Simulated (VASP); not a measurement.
Input of a VASP 6.6.1 run:

Contents of INCAR:

```
ALGO = Normal
EDIFF = 1E-6
ENCUT = 600
GGA = PS
GGA_COMPAT = F
ISIF = 2
ISMEAR = 0
LASPH = T
LCHARG = F
LREAL = F
LWAVE = F
NBANDS = 15
NELM = 120
PREC = Accurate
SIGMA = 0.05
```

KPOINTS

```
k-points
0
Gamma
  8 8 8
```

The input POSCAR:

```
ZrC
1.0
    0.0000000000      2.3188108179      2.3188108179
    2.3188108179      0.0000000000      2.3188108179
    2.3188108179      2.3188108179      0.0000000000
Zr C
1 1
Direct
    0.5000000000      0.5000000000      0.5000000000
    0.0000000000      0.0000000000      0.0000000000
```

Potentials or basis: VASP PAW PBE potentials, release 64 (Zr_sv, C).

The run is started by

```console
$ cat potpaw_PBE.64/Zr_sv/POTCAR potpaw_PBE.64/C/POTCAR > POTCAR
$ mpirun -np 1 vasp_std > vasp.out
```

Question: Predict the band gap on the k mesh.

Answer: Zero (bands 8 and 9 overlap by 1.34 eV).

Question: Estimate the pressure.

Answer: 5.3 GPa.

Caveat: the cell stands under pressure; the PAW data sets were made with another functional, which shifts forces and pressure a little.

Timing: the PBEsol single point behind this (2 atoms in its input) took 9.7 s of wall time on one MPI rank of Intel Xeon 8481C. The host was shared with other jobs, which can slow a run.
